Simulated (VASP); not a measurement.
A run of VASP 6.6.1:

Contents of POSCAR:

```
PbS
1.0
    0.0000000000      2.9657500000      2.9657500000
    2.9657500000      0.0000000000      2.9657500000
    2.9657500000      2.9657500000      0.0000000000
Pb S
1 1
Direct
    0.0000000000      0.0000000000      0.0000000000
    0.5000000000      0.5000000000      0.5000000000
```

Contents of INCAR.step1:

```
SYSTEM = PbS
PREC = Accurate
ENCUT = 550
ISMEAR = 0
SIGMA = 0.02
LREAL = .FALSE.
LASPH = .TRUE.
NELM = 120
GGA = PE
ALGO = Normal
EDIFF = 1E-5
LWAVE = .TRUE.
LCHARG = .FALSE.
GGA_COMPAT = .FALSE.
IBRION = 2
ISIF = 3
EDIFFG = -0.005
NELMIN = 4
NSW = 100
```

Contents of INCAR.step2:

```
SYSTEM = PbS
PREC = Accurate
ENCUT = 550
EDIFF = 1E-7
ISMEAR = 0
SIGMA = 0.02
LREAL = .FALSE.
LASPH = .TRUE.
NELM = 120
ALGO = Normal
ISIF = 3
LWAVE = .FALSE.
LCHARG = .FALSE.
METAGGA = R2SCAN
LMIXTAU = .TRUE.
IBRION = 2
NSW = 100
EDIFFG = -0.002
ISTART = 1
GGA_COMPAT = .FALSE.
NELMIN = 4
```

The input KPOINTS:

```
regular mesh
0
G
  8 8 8
  0 0 0
```

Potentials or basis: VASP PAW PBE potentials, release 64 (Pb_d, S).

Launch:

```console
$ cat potpaw_PBE.64/Pb_d/POTCAR potpaw_PBE.64/S/POTCAR > POTCAR
$ cp INCAR.step1 INCAR
$ mpirun -np 1 vasp_std > vasp.out
$ cp INCAR.step2 INCAR
$ mpirun -np 1 vasp_std > vasp.out
```

Hardware: 1 thread of Intel Xeon 8481C, on a shared host.

Estimate the wall time of this run.

It took 3 min on 1 thread of Intel Xeon 8481C, on a shared host, peak memory 0.22 GiB. Counts: k points 29, ion steps 3.
